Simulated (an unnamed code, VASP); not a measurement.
# AlN in VASP and in the unnamed code

Contents of INCAR:

```
PREC = Accurate
ENCUT = 600
EDIFF = 1E-7
ISMEAR = 0
SIGMA = 0.02
LREAL = False
LASPH = True
NELM = 120
ALGO = Normal
ISIF = 3
LWAVE = False
LCHARG = False
GGA = PS
IBRION = 2
NSW = 80
EDIFFG = -0.01
GGA_COMPAT = False
NELMIN = 4
```

File KPOINTS:

```
regular mesh
0
Gamma
  12 12 6
```

File POSCAR:

```
AlN
1.0
    3.1138735468      0.0000000000      0.0000000000
   -1.5569367734      2.6966935957      0.0000000000
    0.0000000000      0.0000000000      4.9831607605
Al N
2 2
Direct
    0.6666666667      0.3333333333      0.4964886595
    0.3333333333      0.6666666667     -0.0035113405
    0.6666666667      0.3333333333      0.8785123405
    0.3333333333      0.6666666667      0.3785123405
```

Input for the unnamed code:

```yaml
crystal:
  lattice:
    - [3.1138735468, 0.0, 0.0]
    - [-1.5569367734, 2.6966935957, 0.0]
    - [0.0, 0.0, 4.9831607605]
  atoms:
    - { symbol: Al, position: [0.6666666667, 0.3333333333, 0.4964886595] }
    - { symbol: Al, position: [0.3333333333, 0.6666666667, -0.0035113405] }
    - { symbol: "N", position: [0.6666666667, 0.3333333333, 0.8785123405] }
    - { symbol: "N", position: [0.3333333333, 0.6666666667, 0.3785123405] }
basis:
  ecutwfc: 420
kpoints:
  mp_grid: { grid: [12, 12, 6] }
hamiltonian:
  xc: pbesol
scf:
  occupations: { method: gaussian, width: 0.02 }
output:
  forces: true
  stress: true
  eigenvalues: true
relax:
  adjacent_minimum: "off"
  f_tol: 0.01
  max_steps: 60
  cell: { stress_tol: 0.1 }
```

Alike in both runs: task relaxation of cell and atoms; functional PBEsol; k mesh 12 × 12 × 6; occupations gaussian, width 0.02 eV; no spin polarisation.

|  | VASP | unnamed code |
| --- | --- | --- |
| version | VASP 6.6.1 | unnamed code |
| potentials or method | VASP PAW PBE potentials, release 64 (Al, N), cutoff 600 eV | scalar-relativistic, plane waves, PAW |
| valence electrons in the cell | 16 | 16 |

```csv
,VASP,unnamed code,unnamed code less VASP
"gap on the k mesh at the Fermi level, each at its own relaxed structure (eV)",4.12,4.09,-0.029
relaxed volume (Å³/atom),10.45,10.46,+0.014
relaxed cell length with the largest relative difference (Å),3.112,3.114,+0.0015
```

VASP's potentials were made for PBE, not for PBEsol.

Run times:

|  | VASP | unnamed code |
| --- | --- | --- |
| wall time | not given | 8.2 s |
| run on | 1 core | 1 thread |
| processor | Intel Xeon 6975P-C (Granite Rapids) | Intel Xeon Platinum 8259CL (Skylake/Cascade Lake) |
| launch command | `mpirun -np 1 vasp_std > vasp.out` | `dft run input.yaml --threads 1 --pin off --max-ram 2560MiB --backend cpu --events-out ev --progress --plain --runs-dir out` |

Each run was timed once on a shared host, so it is rough. The unnamed code's time covers its whole relaxation, of 2 steps. The unnamed code was a development build. These times show the scale of the cost.
